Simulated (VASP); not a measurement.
# Al36H in VASP: single point with PBE+D3(BJ)

Aim: the single point of Al36H with PBE+D3(BJ).

Everything below comes from runs of VASP 6.6.1. Logs are shortened: lines on timing, memory, paths and dates and some standing lists are left out, and cuts for length are marked.

## 1. The cell of the first run

The cell holds a slab with vacuum, 37 atoms: a = 5.629 Å, b = 5.629 Å, c = 35.907 Å, α = 90.00°, β = 90.00°, γ = 120.00°.

## 2. Single point, PBE+D3(BJ)

File INCAR:

```
  PREC = Accurate
  ENCUT = 520
  EDIFF = 1E-6
  ISMEAR = 0
  SIGMA = 0.1
  LREAL = Auto
  LASPH = T
  NELM = 60
  ALGO = Normal
  ISIF = 2
  LWAVE = F
  LCHARG = F
  LDIPOL = T
  IDIPOL = 3
  DIPOL = 0.5 0.5 0.378
  GGA = PE
  IVDW = 12
  NBANDS = 78
```

File KPOINTS:

```
Automatic mesh
0
Gamma
  6 6 1
```

File POSCAR:

```
Al36H
1.0
    5.6288445219      0.0000000000      0.0000000000
   -2.8144222609      4.8747223499      0.0000000000
    0.0000000000      0.0000000000     35.9073562080
Al H
36 1
Direct
    0.1666666667      0.3333333333      0.1113977865
    0.1666666667      0.8333333333      0.1113977865
    0.6666666667      0.3333333333      0.1113977865
    0.6666666667      0.8333333333      0.1113977865
    0.0000000000      0.0000000000      0.1757372983
    0.0000000000      0.5000000000      0.1757372983
    0.5000000000      0.0000000000      0.1757372983
    0.5000000000      0.5000000000      0.1757372983
    0.3333333333      0.1666666667      0.2400768102
    0.3333333333      0.6666666667      0.2400768102
    0.8333333333      0.1666666667      0.2400768102
    0.8333333333      0.6666666667      0.2400768102
    0.0000000000      0.0000000000      0.3044163221
    0.0000000000      0.5000000000      0.3044163221
    0.5000000000      0.0000000000      0.3044163221
    0.5000000000      0.5000000000      0.3044163221
    0.1666666667      0.3333333333      0.3682539347
    0.1666666667      0.8333333333      0.3682539347
    0.6666666667      0.3333333333      0.3682539347
    0.6666666667      0.8333333333      0.3682539347
    0.0000000000      0.0000000000      0.4320699059
    0.0000000000      0.5000000000      0.4320699059
    0.5000000000      0.0000000000      0.4320699059
    0.5000000000      0.5000000000      0.4320699059
    0.3333333333      0.1666666667      0.4967844642
    0.3333333333      0.6666666667      0.4967844642
    0.8333333333      0.1666666667      0.4967844642
    0.8333333333      0.6666666667      0.4967844642
    0.0000000000      0.0000000000      0.5611166564
    0.0000000000      0.5000000000      0.5611166564
    0.5000000000      0.0000000000      0.5611166564
    0.5000000000      0.5000000000      0.5611166564
    0.1666666667      0.3333333333      0.6268174153
    0.1666666667      0.8333333333      0.6268174153
    0.6666666667      0.3333333333      0.6268174153
    0.6666666667      0.8333333333      0.6268174153
    0.5000000000      0.5000000000      0.7215055338
```

Potentials or basis: VASP PAW PBE potentials, release 64 (Al, H).

On the command line:

```bash
$ cat potpaw_PBE.64/Al/POTCAR potpaw_PBE.64/H/POTCAR > POTCAR
$ mpirun -np 1 vasp_std > vasp.out
```

OUTCAR:

```text
PREC = Accurate
   ENCUT = 520
   EDIFF = 1E-6
   ISMEAR = 0
   LREAL = Auto
   LASPH = T
   NELM = 60
   ISIF = 2
   GGA = PE
   IVDW = 12
 IVDW          = 12

 ion  position               nearest neighbor table
   1  0.167  0.333  0.111-   2 2.81   2 2.81   3 2.81   3 2.81   4 2.81   4 2.81   5 2.82   8 2.82
                             6 2.82
   2  0.167  0.833  0.111-   1 2.81   1 2.81   4 2.81   4 2.81   3 2.81   3 2.81   6 2.82   7 2.82
                             5 2.82
   3  0.667  0.333  0.111-   4 2.81   4 2.81   1 2.81   1 2.81   2 2.81   2 2.81   7 2.82   6 2.82
                             8 2.82
   4  0.667  0.833  0.111-   3 2.81   3 2.81   2 2.81   2 2.81   1 2.81   1 2.81   8 2.82   5 2.82
                             7 2.82
   5  0.000  0.000  0.176-   6 2.81   6 2.81   7 2.81   7 2.81   8 2.81   8 2.81   1 2.82   4 2.82
                             2 2.82  12 2.82   9 2.82  11 2.82
   6  0.000  0.500  0.176-   5 2.81   5 2.81   8 2.81   8 2.81   7 2.81   7 2.81   2 2.82   3 2.82
                             1 2.82  11 2.82  10 2.82  12 2.82
   7  0.500  0.000  0.176-   8 2.81   8 2.81   5 2.81   5 2.81   6 2.81   6 2.81   3 2.82   2 2.82
                             4 2.82  10 2.82  11 2.82   9 2.82
   8  0.500  0.500  0.176-   7 2.81   7 2.81   6 2.81   6 2.81   5 2.81   5 2.81   4 2.82   1 2.82
                             3 2.82   9 2.82  12 2.82  10 2.82
   9  0.333  0.167  0.240-  10 2.81  10 2.81  11 2.81  11 2.81  12 2.81  12 2.81  16 2.82   8 2.82
[... 40 lines left out ...]
                            27 2.82  33 2.86  36 2.86  34 2.86
  30  0.000  0.500  0.561-  29 2.81  29 2.81  32 2.81  32 2.81  31 2.81  31 2.81  27 2.82  26 2.82
                            28 2.82  34 2.86  35 2.86  33 2.86
  31  0.500  0.000  0.561-  32 2.81  32 2.81  29 2.81  29 2.81  30 2.81  30 2.81  26 2.82  27 2.82
                            25 2.82  35 2.86  34 2.86  36 2.86
  32  0.500  0.500  0.561-  31 2.81  31 2.81  30 2.81  30 2.81  29 2.81  29 2.81  25 2.82  28 2.82
                            26 2.82  36 2.86  33 2.86  35 2.86
  33  0.167  0.333  0.627-  34 2.81  34 2.81  35 2.81  35 2.81  36 2.81  36 2.81  29 2.86  32 2.86
                            30 2.86
  34  0.167  0.833  0.627-  33 2.81  33 2.81  36 2.81  36 2.81  35 2.81  35 2.81  30 2.86  31 2.86
                            29 2.86
  35  0.667  0.333  0.627-  36 2.81  36 2.81  33 2.81  33 2.81  34 2.81  34 2.81  31 2.86  30 2.86
                            32 2.86
  36  0.667  0.833  0.627-  35 2.81  35 2.81  34 2.81  34 2.81  33 2.81  33 2.81  32 2.86  29 2.86
                            31 2.86
  37  0.500  0.500  0.722-

  LATTYP: Found a hexagonal cell.
 ALAT       =     5.6288445219
 C/A-ratio  =     6.3791700176

  Lattice vectors:

 A1 = (   5.6288445219,   0.0000000000,   0.0000000000)
 A2 = (  -2.8144222609,   4.8747223499,   0.0000000000)
 A3 = (   0.0000000000,   0.0000000000,  35.9073562080)

Analysis of symmetry for initial positions (statically):
=====================================================================
 Subroutine PRICEL returns:
 Original cell was already a primitive cell.

 Routine SETGRP: Setting up the symmetry group for a
 hexagonal supercell.

 Subroutine GETGRP returns: Found  6 space group operations
 (whereof  2 operations were pure point group operations)
 out of a pool of 24 trial point group operations.

The static configuration has the point symmetry C_1h.
 The point group associated with its full space group is C_3v.

Analysis of symmetry for dynamics (positions and initial velocities):
=====================================================================
 Subroutine PRICEL returns:
 Original cell was already a primitive cell.

 Routine SETGRP: Setting up the symmetry group for a
 hexagonal supercell.

 Subroutine GETGRP returns: Found  6 space group operations
 (whereof  2 operations were pure point group operations)
 out of a pool of 24 trial point group operations.

The dynamic configuration has the point symmetry C_1h.
 The point group associated with its full space group is C_3v.

 Subroutine INISYM returns: Found  6 space group operations
 (whereof  2 operations are pure point group operations),
 and found     1 'primitive' translations

----------------------------------------------------------------------------------------

                                     Primitive cell

  volume of cell :     985.2639

  direct lattice vectors                    reciprocal lattice vectors
[... 99 lines left out ...]
     0.000000000  0.000000000  0.027849447     0.000000000  0.000000000  1.000000000

  Length of vectors
     0.034189981  0.034189981  0.027849447

  Shift w.r.t. Gamma in fractional coordinates (k-lattice)
     0.000000000  0.000000000  0.000000000

 Subroutine IBZKPT returns following result:
 ===========================================

 Found      7 irreducible k-points:

 Following reciprocal coordinates:
            Coordinates               Weight
  0.000000  0.000000  0.000000      1.000000
  0.166667  0.000000  0.000000      6.000000
  0.333333  0.000000  0.000000      6.000000
  0.500000  0.000000  0.000000      3.000000
  0.166667  0.166667  0.000000      6.000000
  0.333333  0.166667  0.000000     12.000000
  0.333333  0.333333  0.000000      2.000000
   k-points           NKPTS =      7   k-points in BZ     NKDIM =      7   number of bands    NBANDS=     78
   number of dos      NEDOS =    301   number of ions     NIONS =     37
   total plane-waves  NPLWV = 476280
   dimension x,y,z NGX =    42 NGY =   42 NGZ =  270
   dimension x,y,z NGXF=    84 NGYF=   84 NGZF=  540
   ions per type =              36   1
   NGX,Y,Z   is equivalent  to a cutoff of  12.40, 12.40, 12.50 a.u.
   NGXF,Y,Z  is equivalent  to a cutoff of  24.81, 24.81, 25.00 a.u.
 SYSTEM =  unknown system
   PREC   = accura    normal or accurate (medium, high low for compatibility)
   ISTART =      0    job   : 0-new  1-cont  2-samecut
   ICHARG =      2    charge: 1-file 2-atom 10-const
   ISPIN  =      1    spin polarized calculation?
   LNONCOLLINEAR =      F non collinear calculations
   LSORBIT =      F    spin-orbit coupling
   LASPH  =      T    aspherical Exc in radial PAW
   ENCUT  =  520.0 eV  38.22 Ry    6.18 a.u.  10.47 10.47 66.76*2*pi/ulx,y,z
   NELM   =     60;   NELMIN=  2; NELMDL= -5     # of ELM steps
   EDIFF  = 0.1E-05   stopping-criterion for ELM
   LREAL  =      T    real-space projection
   EDIFFG = 0.1E-04   stopping-criterion for IOM
   NSW    =      0    number of steps for IOM
   IBRION =     -1    ionic relax: 0-MD 1-quasi-New 2-CG
   NFREE  =      0    steps in history (QN), initial steepest desc. (CG)
   ISIF   =      2    stress and relaxation
   ISYM   =      2    0-nonsym 1-usesym 2-fastsym
   POTIM  = 0.5000    time-step for ionic-motion
   TEBEG  =    0.0;   TEEND  =   0.0 temperature during run
   PSTRESS=    0.0 pullay stress
   NELECT =     109.0000    total number of electrons
   NUPDOWN=      -1.0000    fix difference up-down
   EMIN   =  10.00;   EMAX   =-10.00  energy-range for DOS
   EFERMI =   0.00;   METHOD = LEGACY
   ISMEAR =     0;   SIGMA  =   0.10  broadening in eV -4-tet -1-fermi 0-gaus
   EFERMI_NEDOS =   21; number of points for ismear=-14 and -15
   IALGO  =     38    algorithm
   IMIX   =      4    mixing-type and parameters
     AMIX     =   0.40;   BMIX     =  1.00
     AMIX_MAG =   1.60;   BMIX_MAG =  1.00
  volume/ion in A,a.u.               =      26.63       179.70
  Fermi-wavevector in a.u.,A,eV,Ry     =   0.785898  1.485132  8.403442  0.617636
  Thomas-Fermi vector in A             =   1.890327
   LORBIT       =      0    0 simple, 1 ext, 2 COOP (PROOUT), +10 PAW based schemes
   GGA     = PE    functional components
   LHFCALC =     F    Hartree Fock is set to
   AEXX    =    0.0000 exact exchange contribution
   IVDW    =    12    specifies the selected vdW correction
   LEPSILON=     F    determine dielectric tensor
   LRPA    =     F    only Hartree local field effects (RPA)
 non-spin polarized calculation
 Gauss-broadening in eV      SIGMA  =   0.10
  energy-cutoff  :      520.00
  volume of cell :      985.26
 maximum number of plane-waves:     26641
 NGX is ok and might be reduce to    42

 dipolmoment           0.000000      0.000000     -1.209954 electrons x Angstroem

 number of electron     109.0000001 magnetization

 dipolmoment           0.000000      0.000000      0.325455 electrons x Angstroem

 Free energy of the ion-electron system (eV)
  ---------------------------------------------------
  ext. energy  EPLUGINS =         0.00000000
  ---------------------------------------------------
  free energy    TOTEN  =      -132.19104070 eV

  energy without entropy =     -132.09249339  energy(sigma->0) =     -132.14176704

 E-fermi :   2.8012     XC(G=0):  -6.6782

 val. band max:        2.7967072537   @ k =   0.1667   0.0000   0.0000
 cond. band min:       2.8423891852   @ k =   0.3333   0.0000   0.0000
 fundamental gap:      0.0456819315
 Fermi energy:         2.8012244759

 k-point     1 :       0.0000    0.0000    0.0000
  band No.  band energies     occupation
      1      -8.5034      2.00000
      2      -8.2389      2.00000
      3      -7.8528      2.00000
      4      -7.2999      2.00000
      5      -6.6209      2.00000
      6      -5.8067      2.00000
[... 472 lines left out ...]
     65       5.4148      0.00000
     66       5.4155      0.00000
 [bands above 66 left out]

------------------------ aborting loop because EDIFF is reached ----------------------------------------

 vacuum level on the upper side and lower side of the slab       (xc-potential included)         0.894        -1.205

 Edisp (eV)  -11.25021

 E8    (eV) :    -5.0996

  FORCE on cell =-STRESS in cart. coord.  units (eV):
  Direction    XX          YY          ZZ          XY          YZ          ZX
  --------------------------------------------------------------------------------------
  -------------------------------------------------------------------------------------
  Total      -3.92201    -3.92201    -1.10956    -0.00000     0.00000     0.00000
  in kB      -6.37774    -6.37774    -1.80430    -0.00000     0.00000     0.00000
  external pressure =       -4.85 kB  Pullay stress =        0.00 kB

 VOLUME and BASIS-vectors are now :
 -----------------------------------------------------------------------------
  energy-cutoff  :      520.00
  volume of cell :      985.26
      direct lattice vectors                 reciprocal lattice vectors
     5.628844522  0.000000000  0.000000000     0.177656355  0.102569944  0.000000000
    -2.814422261  4.874722350  0.000000000     0.000000000  0.205139889  0.000000000
     0.000000000  0.000000000 35.907356208     0.000000000  0.000000000  0.027849447

 POSITION                                       TOTAL-FORCE (eV/Angst)
 -----------------------------------------------------------------------------------
      0.00000      1.62491      4.00000         0.020410      0.011784     -0.110722
     -1.40721      4.06227      4.00000        -0.000000      0.000000     -0.112844
      2.81442      1.62491      4.00000        -0.020410      0.011784     -0.110722
      1.40721      4.06227      4.00000        -0.000000     -0.023567     -0.110722
      0.00000      0.00000      6.31026        -0.001119      0.000646      0.125161
     -1.40721      2.43736      6.31026        -0.000000     -0.001292      0.125161
[... 29 lines left out ...]
      1.40721      4.06227     22.50736        -0.000000     -0.046038      0.208919
      1.40721      2.43736     25.90736        -0.000000      0.000000     -0.631660
 -----------------------------------------------------------------------------------
    total drift:                               -0.000000      0.000000     -0.028537

  FREE ENERGIE OF THE ION-ELECTRON SYSTEM (eV)
  ---------------------------------------------------
  free  energy   TOTEN  =      -143.4412487818 eV

  energy  without entropy=     -143.3427014664  energy(sigma->0) =     -143.39197512

 vacuum level on the upper side and lower side of the slab         8.877         6.738
```

It took 48 min on 1 thread of Intel Xeon Platinum 8259CL at 2.50GHz (Skylake/Cascade Lake), shared host; peak memory 1.1 GiB.

Results:

```yaml
Free_energy: -143.4412 eV
Largest_force: 0.632 eV/Å
Band_gap_on_the_k_mesh: zero (an odd number of electrons rules out a gap without spin polarisation)
Dispersion_energy_per_atom: -0.304 eV
```

Forces in eV/Å, atoms in the order of the input:
```
Al   0.020  0.012 -0.111
Al   0.000  0.000 -0.113
Al  -0.020  0.012 -0.111
Al   0.000 -0.024 -0.111
Al  -0.001  0.001  0.125
Al   0.000 -0.001  0.125
Al   0.001  0.001  0.125
Al   0.000  0.000  0.097
Al   0.000  0.025 -0.024
Al   0.022 -0.013 -0.024
Al   0.000  0.000 -0.028
Al  -0.022 -0.013 -0.024
Al   0.006 -0.003  0.013
Al   0.000  0.006  0.013
Al  -0.006 -0.003  0.013
Al   0.000  0.000  0.050
Al   0.017  0.010 -0.001
Al   0.000  0.000  0.000
Al  -0.017  0.010 -0.001
Al   0.000 -0.020 -0.001
Al   0.008 -0.004  0.015
Al   0.000  0.009  0.015
Al  -0.008 -0.004  0.015
Al   0.000  0.000 -0.012
Al   0.000  0.002 -0.016
Al   0.002 -0.001 -0.016
Al   0.000  0.000  0.013
Al  -0.002 -0.001 -0.016
Al  -0.014  0.008 -0.018
Al   0.000 -0.016 -0.018
Al   0.014  0.008 -0.018
Al   0.000  0.000  0.028
Al   0.040  0.023  0.209
Al   0.000  0.000  0.019
Al  -0.040  0.023  0.209
Al   0.000 -0.046  0.209
H    0.000  0.000 -0.632
```

The gap in the log of VASP goes by the Fermi energy; the results here count the filled bands.